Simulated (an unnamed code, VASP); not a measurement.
Two plane-wave programs on Al2O3

```xyz
5
Lattice="1.5079 0.8706 5.7735 -1.5079 0.8706 5.7735 0.0000 -1.7411 5.7735" Properties=species:S:1:pos:R:3 pbc="T T T"
Al    0.0000    0.0000   13.7698
Al    0.0000    0.0000    5.3126
O     0.0000    0.0000   16.8319
O     0.0000    0.0000    7.2381
O     0.0000    0.0000    3.3521
```

Alike in both runs: task single point; functional PBEsol; k mesh 9 × 9 × 9; occupations gaussian, width 0.05 eV; no spin polarisation.

|  | VASP | unnamed code |
| --- | --- | --- |
| version | VASP 6.6.1 | unnamed code |
| potentials or method | VASP PAW PBE potentials, release 64 (Al, O), cutoff 600 eV | scalar-relativistic, plane waves, PAW |
| valence electrons in the cell | 24 | 24 |

VASP gave:

* gap on the k mesh at the Fermi level (eV): 3.68
* least direct gap on the mesh (eV): 3.68
* pressure (GPa): 1.4
* traceless stress, the component that is largest in VASP (GPa): -2.55
* rms of the force components (eV/Å): 1.404

**Question.** Estimate the unnamed code's values.

**Answer.** gap on the k mesh at the Fermi level (eV): 3.67; least direct gap on the mesh (eV): 3.67; pressure (GPa): 1.4; traceless stress, the component that is largest in VASP (GPa): -2.44; rms of the force components (eV/Å): 1.403.

VASP's potentials were made for PBE, not for PBEsol, and the unnamed code warns of the same on its side. Atom by atom the forces differ by 0.003 eV/Å (rms over components).

How long it took:

|  | VASP | unnamed code |
| --- | --- | --- |
| wall time | not given | 5.7 s |
| run on | 1 core | 1 thread |
| processor | Intel Xeon 8259CL | Intel Xeon 6975P-C (Granite Rapids) |
| launch command | `mpirun -np 1 vasp_std > vasp.out` | `dft run input.yaml --threads 1 --pin off --max-ram 2048MiB --backend cpu --events-out ev --progress --plain --runs-dir out` |

Each run was timed once on a host shared with other jobs, which can slow it. A run may also have computed things that aren't shown. The unnamed code was a development build.
